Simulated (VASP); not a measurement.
Wanted: the native input for a VASP 6.6.1 run.

* Task: single point
* Functional: PBE
* Potentials or basis: VASP PAW PBE potentials, release 64 (Hf_pv, C)
* Cutoff: 600 eV
* k mesh: 4 × 4 × 4
* Occupations: gaussian, width 0.1 eV
* Spin: no spin polarisation
* Dipole correction: no
* Further INCAR settings: ALGO = Normal; EDIFF = 1e-06; NBANDS = 19

The structure of HfC3 lies in POSCAR:

```
HfC3
1.0
    4.3553021985      0.0000000000      0.0000000000
    0.0000000000      4.3553021985      0.0000000000
    0.0000000000      0.0000000000      4.3553021985
Hf C
1 3
Direct
    0.0000000000      0.0000000000      0.0000000000
    0.5000000000      0.0000000000      0.0000000000
    0.0000000000      0.5000000000      0.0000000000
    0.0000000000      0.0000000000      0.5000000000
```

The input as run:

INCAR

```
  PREC = Accurate
  ENCUT = 600
  EDIFF = 1E-6
  ISMEAR = 0
  SIGMA = 0.1
  LREAL = F
  LASPH = T
  NELM = 120
  ALGO = Normal
  ISIF = 2
  LWAVE = F
  LCHARG = F
  GGA = PE
  NBANDS = 19
  GGA_COMPAT = F
```

KPOINTS

```
regular mesh
0
Gamma
  4 4 4
```

Potentials or basis: VASP PAW PBE potentials, release 64 (Hf_pv, C).

Run with:

```console
$ cat potpaw_PBE.64/Hf_pv/POTCAR potpaw_PBE.64/C/POTCAR > POTCAR
$ mpirun -np 1 vasp_std > vasp.out
```

It gave:

The pressure is 0.7 GPa. The band gap on the k mesh is zero (bands 11 and 12 overlap by 3.44 eV).

Caveat: the k points lie up to 0.36 Å⁻¹ apart, too coarse for converged energies and pressures of a metal; spin-orbit coupling is left out, which moves the levels of the heavy elements.

It took 20 s on 1 thread of Intel Xeon 8481C, with other jobs on the host, peak memory 0.21 GiB.
